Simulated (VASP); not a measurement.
# La2NbO5: single point with PBE

The system is La2NbO5.

```
La Nb O
1.0
    -3.64997    3.64997    4.00123
     3.64997   -3.64997    4.00123
     3.64997    3.64997   -4.00123
La Nb O
2 1 5
Cartesian
  0.0000 3.6500 3.8946
  0.0000 3.6500 0.1066
  0.0000 0.0000 0.0000
  2.1093 3.6500 2.9499
  1.5407 0.0000 6.9511
  0.0000 1.5407 1.0513
  3.6500 2.1093 -2.9499
  3.6500 0.0000 2.0006
```

The cell was generated, and may not be a known phase.

```yaml
Program: VASP 6.6.1
Task: single point
Functional: PBE
Potentials_or_basis: VASP PAW PBE potentials, release 64 (La, Nb_sv, O)
Cutoff: 600 eV
k_mesh: 3 × 3 × 3
Occupations: gaussian, width 0.15 eV
Spin: no spin polarisation
Dipole_correction: no
Further_INCAR_settings: ALGO = Normal; EDIFF = 1e-06; NBANDS = 42
```

| Item | Value |
| --- | --- |
| Pressure | 0.0 GPa |
| Largest force | 0.057 eV/Å |
| Band gap on the k mesh | zero (an odd number of electrons rules out a gap without spin polarisation) |

Forces on the atoms (eV/Å):
```
La   0.000  0.000 -0.057
La   0.000  0.000  0.057
Nb   0.000  0.000  0.000
O   -0.043  0.000  0.017
O    0.043  0.000  0.017
O    0.000  0.043 -0.017
O    0.000 -0.043 -0.017
O    0.000  0.000  0.000
```

Stress tensor (GPa, compression positive):
```
 0.14  0.00  0.00
 0.00  0.14  0.00
 0.00  0.00 -0.18
```

Levels at points of the mesh, in eV from the Fermi level:
| k point | band 31 | band 32 | band 33 | band 34 | band 35 | band 36 |
| --- | --- | --- | --- | --- | --- | --- |
| (0.00, 0.00, 0.00) | -3.94 | -3.94 | -0.91 | 0.60 | 0.70 | 1.12 |

It took 3.5 min on 1 thread of Intel(R) Xeon(R) Processor (Emerald Rapids) (shared host), peak memory 0.43 GiB.

Caveat: the k points lie up to 0.39 Å⁻¹ apart, too coarse for converged energies and pressures of a metal; spin-orbit coupling is left out, which moves the levels of the heavy elements; an odd number of electrons without spin polarisation forces a metal; a magnetic or distorted state may lie lower.
